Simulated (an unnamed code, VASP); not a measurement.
**MgI2 in VASP and in the unnamed code**

```
Mg I
1.0
     4.20720    0.00000    0.00000
    -2.10360    3.64354    0.00000
     0.00000    0.00000    7.81172
Mg I
1 2
Cartesian
  0.0000 0.0000 0.0000
  0.0000 2.4290 6.1390
  2.1036 1.2145 1.6727
```

Change from the starting cell: engineering shear strain xz +0.0000, normal strain along z +0.0000.

Alike in both runs: task relaxation of the atoms; functional PBE; k mesh 6 × 6 × 4; occupations gaussian, width 0.05 eV; no spin polarisation.

|  | VASP | unnamed code |
| --- | --- | --- |
| version | VASP 6.6.1 | unnamed code |
| potentials or method | VASP PAW PBE potentials, release 64 (Mg, I) | scalar-relativistic, plane waves, PAW |
| plane-wave cutoff (eV) | 520 | 520 |
| valence electrons in the cell | 16 | 44 |

```csv
,VASP,unnamed code,unnamed code less VASP
"gap on the k mesh at the Fermi level, each at its own relaxed structure (eV)",3.61,3.63,+0.017
```

VASP's potentials hold 16 valence electrons a cell and the unnamed code's 44, so a difference there can come from the potentials and not from the codes. The unnamed code's warnings: stress scf threshold loose.

Spin-orbit coupling is off throughout. Noted on VASP's run: the relaxation stopped at its first step, so nothing moved.

Time and hardware:

- unnamed code: 3 s of wall time on 1 thread of an AMD EPYC 9R45 (Zen 5), started by `dft run input.yaml --threads 1 --pin off --max-ram 2048MiB --backend cpu --events-out ev --progress --plain --runs-dir out`.

Each run was timed once on a shared host, so it is rough. The unnamed code's time covers its whole relaxation, of 2 steps. The unnamed code was a development build. These times show the scale of the cost.
